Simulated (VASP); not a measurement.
# K (P6_3/mmc) in VASP: a series of runs

The runs below take K through single point, with LDA.

All numbers are computed with VASP 6.6.1; they aren't measurements. Logs are shortened: lines on timing, memory, paths and dates and some standing lists are left out, and cuts for length are marked.

## (1) The cell of the first run

Symmetry: P6_3/mmc, No. 194, hexagonal system. Conventional cell: a = 4.946 Å, b = 4.946 Å, c = 8.131 Å, α = 90.00°, β = 90.00°, γ = 120.00°.

This isn't the form of K at room conditions, which is bcc.

## (2) Single point, LDA

The input, INCAR:

```
SYSTEM = K
ALGO = Normal
EDIFF = 1E-6
ENCUT = 500
GGA = CA
GGA_COMPAT = .FALSE.
ISIF = 2
ISMEAR = -1
LASPH = .TRUE.
LCHARG = .FALSE.
LREAL = .FALSE.
LWAVE = .FALSE.
NBANDS = 16
NELM = 120
PREC = Accurate
SIGMA = 0.15
```

The input, KPOINTS:

```
k-points
0
G
  7 7 4
  0 0 0
```

The input, POSCAR:

```
K
1.0
    4.9457467821      0.0000000000      0.0000000000
   -2.4728733911      4.2831429948      0.0000000000
    0.0000000000      0.0000000000      8.1314146085
K
2
Direct
    0.3333333333      0.6666666667      0.2500000000
    0.6666666667      0.3333333333      0.7500000000
```

Potentials or basis: VASP PAW LDA potentials, release 64 (K_sv).

On the command line:

```
$ cat potpaw_LDA.64/K_sv/POTCAR > POTCAR
$ mpirun -np 1 vasp_std > vasp.out
```

OUTCAR:

```text
SYSTEM = K
   EDIFF = 1E-6
   ENCUT = 500
   GGA = CA
   ISIF = 2
   ISMEAR = -1
   LASPH = .TRUE.
   LREAL = .FALSE.
   NELM = 120
   PREC = Accurate

 ion  position               nearest neighbor table
   1  0.333  0.667  0.250-
   2  0.667  0.333  0.750-

  LATTYP: Found a hexagonal cell.
 ALAT       =     4.9457467821
 C/A-ratio  =     1.6441227112

  Lattice vectors:

 A1 = (   4.9457467821,   0.0000000000,   0.0000000000)
 A2 = (  -2.4728733911,   4.2831429948,   0.0000000000)
 A3 = (   0.0000000000,   0.0000000000,   8.1314146085)

Analysis of symmetry for initial positions (statically):
=====================================================================
 Subroutine PRICEL returns:
 Original cell was already a primitive cell.

 Routine SETGRP: Setting up the symmetry group for a
 hexagonal supercell.

 Subroutine GETGRP returns: Found 24 space group operations
 (whereof 12 operations were pure point group operations)
 out of a pool of 24 trial point group operations.

The static configuration has the point symmetry D_3d.
 The point group associated with its full space group is D_6h.

Analysis of symmetry for dynamics (positions and initial velocities):
=====================================================================
 Subroutine PRICEL returns:
 Original cell was already a primitive cell.

 Routine SETGRP: Setting up the symmetry group for a
 hexagonal supercell.

 Subroutine GETGRP returns: Found 24 space group operations
 (whereof 12 operations were pure point group operations)
 out of a pool of 24 trial point group operations.

The dynamic configuration has the point symmetry D_3d.
 The point group associated with its full space group is D_6h.

 Subroutine INISYM returns: Found 24 space group operations
 (whereof 12 operations are pure point group operations),
 and found     1 'primitive' translations

----------------------------------------------------------------------------------------

                                     Primitive cell

  volume of cell :     172.2505

  direct lattice vectors                    reciprocal lattice vectors
     4.945746782  0.000000000  0.000000000     0.202193934  0.116736705  0.000000000
    -2.472873391  4.283142995  0.000000000     0.000000000  0.233473410  0.000000000
     0.000000000  0.000000000  8.131414609     0.000000000  0.000000000  0.122979832

  length of vectors
     4.945746782  4.945747337  8.131414609     0.233473436  0.233473410  0.122979832

  position of ions in fractional coordinates (direct lattice)
     0.333333333  0.666666667  0.250000000
     0.666666667  0.333333333  0.750000000

  ion indices of the primitive-cell ions
   primitive index   ion index
                 1           1
                 2           2

----------------------------------------------------------------------------------------

 KPOINTS: k-points

Automatic generation of k-mesh.
 Grid dimensions read from file:
 generate k-points for:    7    7    4

 Generating k-lattice:

  Cartesian coordinates                     Fractional coordinates (reciprocal lattice)
     0.028884848  0.016676672  0.000000000     0.142857143  0.000000000  0.000000000
     0.000000000  0.033353344  0.000000000     0.000000000  0.142857143  0.000000000
     0.000000000  0.000000000  0.030744958     0.000000000  0.000000000  0.250000000

  Length of vectors
     0.033353348  0.033353344  0.030744958

  Shift w.r.t. Gamma in fractional coordinates (k-lattice)
     0.000000000  0.000000000  0.000000000

 Subroutine IBZKPT returns following result:
 ===========================================

 Found     24 irreducible k-points:

 Following reciprocal coordinates:
            Coordinates               Weight
  0.000000  0.000000  0.000000      1.000000
  0.142857 -0.000000  0.000000      6.000000
  0.285714  0.000000  0.000000      6.000000
  0.428571  0.000000  0.000000      6.000000
  0.142857  0.142857  0.000000      6.000000
  0.285714  0.142857  0.000000     12.000000
[... 16 lines left out ...]
  0.428571  0.142857  0.500000      6.000000
  0.285714  0.285714  0.500000      6.000000
   k-points           NKPTS =     24   k-points in BZ     NKDIM =     24   number of bands    NBANDS=     16
   number of dos      NEDOS =    301   number of ions     NIONS =      2
   total plane-waves  NPLWV =  77760
   dimension x,y,z NGX =    36 NGY =   36 NGZ =   60
   dimension x,y,z NGXF=    72 NGYF=   72 NGZF=  120
   ions per type =               2
   NGX,Y,Z   is equivalent  to a cutoff of  12.10, 12.10, 12.27 a.u.
   NGXF,Y,Z  is equivalent  to a cutoff of  24.20, 24.20, 24.53 a.u.
 SYSTEM =  K
   PREC   = accura    normal or accurate (medium, high low for compatibility)
   ISTART =      0    job   : 0-new  1-cont  2-samecut
   ICHARG =      2    charge: 1-file 2-atom 10-const
   ISPIN  =      1    spin polarized calculation?
   LNONCOLLINEAR =      F non collinear calculations
   LSORBIT =      F    spin-orbit coupling
   LASPH  =      T    aspherical Exc in radial PAW
   ENCUT  =  500.0 eV  36.75 Ry    6.06 a.u.   9.02  9.02 14.83*2*pi/ulx,y,z
   NELM   =    120;   NELMIN=  2; NELMDL= -5     # of ELM steps
   EDIFF  = 0.1E-05   stopping-criterion for ELM
   LREAL  =      F    real-space projection
[... 7 lines left out ...]
   TEBEG  =    0.0;   TEEND  =   0.0 temperature during run
   PSTRESS=    0.0 pullay stress
   NELECT =      18.0000    total number of electrons
   NUPDOWN=      -1.0000    fix difference up-down
   EMIN   =  10.00;   EMAX   =-10.00  energy-range for DOS
   EFERMI =   0.00;   METHOD = LEGACY
   ISMEAR =    -1;   SIGMA  =   0.15  broadening in eV -4-tet -1-fermi 0-gaus
   EFERMI_NEDOS =   21; number of points for ismear=-14 and -15
   IALGO  =     38    algorithm
   IMIX   =      4    mixing-type and parameters
     AMIX     =   0.40;   BMIX     =  1.00
     AMIX_MAG =   1.60;   BMIX_MAG =  1.00
  volume/ion in A,a.u.               =      86.13       581.20
  Fermi-wavevector in a.u.,A,eV,Ry     =   0.771103  1.457173  8.090013  0.594599
  Thomas-Fermi vector in A             =   1.872449
   LORBIT       =      0    0 simple, 1 ext, 2 COOP (PROOUT), +10 PAW based schemes
   GGA     = CA    functional components
   LHFCALC =     F    Hartree Fock is set to
   AEXX    =    0.0000 exact exchange contribution
[... 30 lines left out ...]
      2     -32.5373      2.00000
      3     -16.2644      2.00000
      4     -16.2324      2.00000
      5     -16.2324      2.00000
      6     -16.2270      2.00000
[... 8 lines left out ...]
     15       3.5622      0.00000
     16       3.5623      0.00000

 k-point     2 :       0.1429   -0.0000    0.0000
  band No.  band energies     occupation
      1     -32.5387      2.00000
      2     -32.5372      2.00000
      3     -16.2620      2.00000
      4     -16.2380      2.00000
      5     -16.2342      2.00000
      6     -16.2328      2.00000
[... 8 lines left out ...]
     15       3.5285      0.00000
     16       3.5435      0.00000

 k-point     3 :       0.2857    0.0000    0.0000
  band No.  band energies     occupation
      1     -32.5380      2.00000
      2     -32.5368      2.00000
      3     -16.2559      2.00000
      4     -16.2507      2.00000
      5     -16.2455      2.00000
      6     -16.2380      2.00000
[... 8 lines left out ...]
     15       3.4050      0.00000
     16       3.5130      0.00000

 k-point     4 :       0.4286    0.0000    0.0000
  band No.  band energies     occupation
      1     -32.5373      2.00000
      2     -32.5367      2.00000
      3     -16.2610      2.00000
      4     -16.2555      2.00000
      5     -16.2492      2.00000
      6     -16.2410      2.00000
[... 8 lines left out ...]
     15       3.1947      0.00000
     16       3.7087      0.00000

 k-point     5 :       0.1429    0.1429    0.0000
  band No.  band energies     occupation
      1     -32.5382      2.00000
      2     -32.5369      2.00000
      3     -16.2577      2.00000
      4     -16.2454      2.00000
      5     -16.2434      2.00000
      6     -16.2360      2.00000
[... 8 lines left out ...]
     15       3.2434      0.00000
     16       3.5698      0.00000

 k-point     6 :       0.2857    0.1429    0.0000
  band No.  band energies     occupation
      1     -32.5375      2.00000
      2     -32.5367      2.00000
      3     -16.2558      2.00000
      4     -16.2520      2.00000
      5     -16.2510      2.00000
      6     -16.2416      2.00000
[... 8 lines left out ...]
     15       2.8636      0.00000
     16       3.2366      0.00000

 k-point     7 :       0.4286    0.1429    0.0000
  band No.  band energies     occupation
      1     -32.5371      2.00000
      2     -32.5367      2.00000
      3     -16.2607      2.00000
      4     -16.2552      2.00000
      5     -16.2465      2.00000
      6     -16.2445      2.00000
[... 8 lines left out ...]
     15       2.7373      0.00000
     16       2.7550      0.00000

 k-point     8 :       0.2857    0.2857    0.0000
  band No.  band energies     occupation
      1     -32.5370      2.00000
      2     -32.5367      2.00000
      3     -16.2568      2.00000
      4     -16.2531      2.00000
      5     -16.2478      2.00000
      6     -16.2448      2.00000
[... 8 lines left out ...]
     15       2.0789      0.00000
     16       2.7965      0.00000

 k-point     9 :       0.0000    0.0000    0.2500
  band No.  band energies     occupation
      1     -32.5388      2.00000
      2     -32.5376      2.00000
      3     -16.2590      2.00000
      4     -16.2322      2.00000
      5     -16.2316      2.00000
      6     -16.2316      2.00000
[... 8 lines left out ...]
     15       3.4391      0.00000
     16       3.4391      0.00000
[... 172 lines left out ...]
 k-point    19 :       0.2857    0.0000    0.5000
  band No.  band energies     occupation
      1     -32.5374      2.00000
      2     -32.5374      2.00000
      3     -16.2540      2.00000
      4     -16.2540      2.00000
      5     -16.2373      2.00000
      6     -16.2373      2.00000
[... 8 lines left out ...]
     15       3.4163      0.00000
     16       3.4163      0.00000

 k-point    20 :       0.4286    0.0000    0.5000
  band No.  band energies     occupation
      1     -32.5370      2.00000
      2     -32.5370      2.00000
      3     -16.2628      2.00000
      4     -16.2628      2.00000
      5     -16.2373      2.00000
      6     -16.2373      2.00000
[... 8 lines left out ...]
     15       3.4161      0.00000
     16       3.4161      0.00000

 k-point    21 :       0.1429    0.1429    0.5000
  band No.  band energies     occupation
      1     -32.5376      2.00000
      2     -32.5376      2.00000
      3     -16.2508      2.00000
      4     -16.2508      2.00000
      5     -16.2373      2.00000
      6     -16.2373      2.00000
[... 8 lines left out ...]
     15       3.2093      0.00000
     16       3.2093      0.00000

 k-point    22 :       0.2857    0.1429    0.5000
  band No.  band energies     occupation
      1     -32.5371      2.00000
      2     -32.5371      2.00000
      3     -16.2586      2.00000
      4     -16.2586      2.00000
      5     -16.2408      2.00000
      6     -16.2408      2.00000
[... 8 lines left out ...]
     15       3.1493      0.00000
     16       3.1493      0.00000

 k-point    23 :       0.4286    0.1429    0.5000
  band No.  band energies     occupation
      1     -32.5369      2.00000
      2     -32.5369      2.00000
      3     -16.2624      2.00000
      4     -16.2624      2.00000
      5     -16.2426      2.00000
      6     -16.2426      2.00000
[... 8 lines left out ...]
     15       3.2666      0.00000
     16       3.2666      0.00000

 k-point    24 :       0.2857    0.2857    0.5000
  band No.  band energies     occupation
      1     -32.5368      2.00000
      2     -32.5368      2.00000
      3     -16.2588      2.00000
      4     -16.2588      2.00000
      5     -16.2481      2.00000
      6     -16.2481      2.00000
[... 8 lines left out ...]
     15       3.3579      0.00000
     16       3.3579      0.00000

------------------------ aborting loop because EDIFF is reached ----------------------------------------

  FORCE on cell =-STRESS in cart. coord.  units (eV):
  Direction    XX          YY          ZZ          XY          YZ          ZX
  --------------------------------------------------------------------------------------
  -------------------------------------------------------------------------------------
  Total       -0.7896628     -0.7896631     -0.7848373      0.0000000     -0.0000000      0.0000000
  in kB       -7.3449987     -7.3450009     -7.3001146      0.0000000     -0.0000000      0.0000000
  external PRESSURE =      -7.3300381 kB  Pullay stress =       0.0000000 kB

 VOLUME and BASIS-vectors are now :
 -----------------------------------------------------------------------------
  energy-cutoff  :      500.00
  volume of cell :      172.25
      direct lattice vectors                 reciprocal lattice vectors
     4.945746782  0.000000000  0.000000000     0.202193934  0.116736705  0.000000000
    -2.472873391  4.283142995  0.000000000     0.000000000  0.233473410  0.000000000
     0.000000000  0.000000000  8.131414609     0.000000000  0.000000000  0.122979832

 POSITION                                       TOTAL-FORCE (eV/Angst)
 -----------------------------------------------------------------------------------
     -0.00000      2.85543      2.03285         0.000000      0.000000      0.000000
      2.47287      1.42771      6.09856        -0.000000     -0.000000      0.000000
 -----------------------------------------------------------------------------------
    total drift:                                0.000000     -0.000000      0.000000

  FREE ENERGIE OF THE ION-ELECTRON SYSTEM (eV)
  ---------------------------------------------------
  free  energy   TOTEN  =        -2.2664667220 eV

  energy  without entropy=       -2.1459966474  energy(sigma->0) =       -2.20623168
```

It used 42 s of CPU time on 1 thread of Intel Xeon 8481C, with other jobs on the host.

Results:

```
Free energy            : -2.2665 eV
Pressure               : -0.7 GPa
Band gap on the k mesh : zero (bands 9 and 10 overlap by 2.05 eV)
```

## (3) Single point, LDA

This run uses another cell than the first one, of 67.67 Å³/atom.

The input, INCAR:

```
PREC = Accurate
ENCUT = 500
EDIFF = 1E-6
ISMEAR = -1
SIGMA = 0.15
LREAL = F
LASPH = T
NELM = 120
ALGO = Normal
ISIF = 2
LWAVE = F
LCHARG = F
GGA = CA
NBANDS = 16
GGA_COMPAT = F
```

The input, KPOINTS:

```
regular mesh
0
Gamma
  7 7 4
```

The input, POSCAR:

```
K
1.0
    4.5637315855      0.0000000000      0.0000000000
   -2.2818657927      3.9523080803      0.0000000000
    0.0000000000      0.0000000000      7.5033347476
K
2
Direct
    0.3333333333      0.6666666667      0.2500000000
    0.6666666667      0.3333333333      0.7500000000
```

Potentials or basis: VASP PAW LDA potentials, release 64 (K_sv).

On the command line:

```
$ cat potpaw_LDA.64/K_sv/POTCAR > POTCAR
$ mpirun -np 1 vasp_std > vasp.out
```

Run time: 36 s. Hardware: 1 thread of Intel Xeon 8481C, shared host; peak memory 0.21 GiB.

Results (log left out):

* Free energy: -2.3849 eV
* Pressure: -0.2 GPa
* Band gap on the k mesh: zero (bands 9 and 10 overlap by 2.29 eV)

Levels at points of the mesh, in eV from the Fermi level:
```
           k point  band 7  band 8  band 9  band 10  band 11  band 12
(0.00, 0.00, 0.00)  -15.43  -15.43   -2.28     0.25     0.62     4.07
(0.00, 0.00, 0.50)  -15.44  -15.44   -1.53    -1.53     2.74     2.74
```

## (4) Single point, LDA

This run uses another cell than the first one, of 83.05 Å³/atom.

The input, INCAR:

```
PREC = Accurate
ENCUT = 500
EDIFF = 1E-6
ISMEAR = -1
SIGMA = 0.15
LREAL = False
LASPH = True
NELM = 120
ALGO = Normal
ISIF = 2
LWAVE = False
LCHARG = True
GGA = CA
LELF = True
LVHAR = True
NBANDS = 16
GGA_COMPAT = False
```

KPOINTS is that of step 3.

The input, POSCAR:

```
K
1.0
    4.8861536691      0.0000000000      0.0000000000
   -2.4430768345      4.2315338373      0.0000000000
    0.0000000000      0.0000000000      8.0334362179
K
2
Direct
    0.3333333333      0.6666666667      0.2500000000
    0.6666666667      0.3333333333      0.7500000000
```

On the command line:

```
$ cat potpaw_LDA.64/K_sv/POTCAR > POTCAR
$ mpirun -np 1 vasp_std > vasp.out
```

It took 40 s on 1 thread of Intel Xeon (Emerald Rapids), shared host; peak memory 0.22 GiB.

Results (log left out):

```
Free energy            : -2.2933 eV
Pressure               : -0.7 GPa
Band gap on the k mesh : zero (bands 9 and 10 overlap by 2.09 eV)
```

Levels at points of the mesh, in eV from the Fermi level:
```
           k point  band 6  band 7  band 8  band 9  band 10  band 11  band 12  band 13
(0.00, 0.00, 0.00)  -15.59  -15.59  -15.59   -1.99     0.25     0.55     3.88     3.88
(0.00, 0.00, 0.50)  -15.59  -15.59  -15.59   -1.35    -1.35     2.60     2.60     3.92
```

## (5) Single point, LDA

This run uses another cell than the first one, of 73.82 Å³/atom.

INCAR: that of step 4 with these lines changed.

```diff
@@ -11,6 +11,3 @@
 LWAVE = False
-LCHARG = True
-GGA = CA
-LELF = True
-LVHAR = True
+LCHARG = False
 NBANDS = 16
```

The input, KPOINTS:

```
Automatic mesh
0
Gamma
  7 7 4
```

The input, POSCAR:

```
K
1.0
    4.6980353531      0.0000000000      0.0000000000
   -2.3490176766      4.0686185724      0.0000000000
    0.0000000000      0.0000000000      7.7241466223
K
2
Direct
    0.3333333333      0.6666666667      0.2500000000
    0.6666666667      0.3333333333      0.7500000000
```

On the command line:

```
$ cat potpaw_LDA.64/K_sv/POTCAR > POTCAR
$ mpirun -np 1 vasp_std > vasp.out
```

It used 32 s of CPU time on 1 thread of Intel(R) Xeon(R) Processor (Emerald Rapids) (shared host).

It converged, with:

```yaml
Free_energy: -2.3597 eV
Pressure: -0.5 GPa
Band_gap_on_the_k_mesh: zero (bands 9 and 10 overlap by 2.21 eV)
```

Levels at points of the mesh, in eV from the Fermi level:
| k point | band 7 | band 8 | band 9 | band 10 | band 11 | band 12 |
| --- | --- | --- | --- | --- | --- | --- |
| (0.00, 0.00, 0.00) | -15.49 | -15.49 | -2.16 | 0.25 | 0.58 | 3.99 |
| (0.00, 0.00, 0.50) | -15.50 | -15.50 | -1.45 | -1.45 | 2.68 | 2.68 |

## (6) Single point, LDA

This run uses another cell than the first one, of 70.75 Å³/atom.

The input, INCAR:

```
PREC = Accurate
ENCUT = 500
EDIFF = 1E-6
ISMEAR = -1
SIGMA = 0.15
LREAL = F
LASPH = T
NELM = 120
ALGO = Normal
ISIF = 2
LWAVE = F
LCHARG = T
LELF = T
LVHAR = T
NBANDS = 16
GGA_COMPAT = F
```

The input, KPOINTS:

```
regular mesh
0
Gamma
  7 7 4
```

The input, POSCAR:

```
K
1.0
    4.6318570260      0.0000000000      0.0000000000
   -2.3159285130      4.0113064513      0.0000000000
    0.0000000000      0.0000000000      7.6153413316
K
2
Direct
    0.3333333333      0.6666666667      0.2500000000
    0.6666666667      0.3333333333      0.7500000000
```

Potentials or basis: VASP PAW LDA potentials, release 64 (K_sv).

On the command line:

```
$ cat potpaw_LDA.64/K_sv/POTCAR > POTCAR
$ mpirun -np 1 vasp_std > vasp.out
```

Run time: 34 s. Hardware: 1 thread of Intel Xeon 8481C, shared host; peak memory 0.21 GiB.

Results (log left out):

```
Free energy            : -2.3748 eV
Pressure               : -0.3 GPa
Band gap on the k mesh : zero (bands 9 and 10 overlap by 2.25 eV)
```

Levels at points of the mesh, in eV from the Fermi level:
```csv
k point,band 6,band 7,band 8,band 9,band 10,band 11,band 12,band 13
"(0.00, 0.00, 0.00)",-15.46,-15.46,-15.46,-2.22,0.25,0.60,4.03,4.03
"(0.00, 0.00, 0.50)",-15.47,-15.47,-15.47,-1.49,-1.49,2.71,2.71,4.06
```

## (7) Overview

| cell | gap on the mesh (eV) | pressure (GPa) |
| --- | --- | --- |
| a = 4.946, b = 4.946, c = 8.131 Å, angles 90.0, 90.0, 120.0°, 2 atoms | none | -0.7 |
| a = 4.564, b = 4.564, c = 7.503 Å, angles 90.0, 90.0, 120.0°, 2 atoms | none | -0.2 |
| a = 4.886, b = 4.886, c = 8.033 Å, angles 90.0, 90.0, 120.0°, 2 atoms | none | -0.7 |
| a = 4.698, b = 4.698, c = 7.724 Å, angles 90.0, 90.0, 120.0°, 2 atoms | none | -0.5 |
| a = 4.632, b = 4.632, c = 7.615 Å, angles 90.0, 90.0, 120.0°, 2 atoms | none | -0.3 |

Alike in all rows: task single point; level LDA; potentials or basis VASP PAW LDA potentials, release 64 (K_sv); no spin polarisation; k mesh 7 × 7 × 4; cutoff (eV) 500; smearing fermi-dirac 0.15 eV.

Total energies depend on the potentials used, so only differences within one code and one set of settings carry meaning.
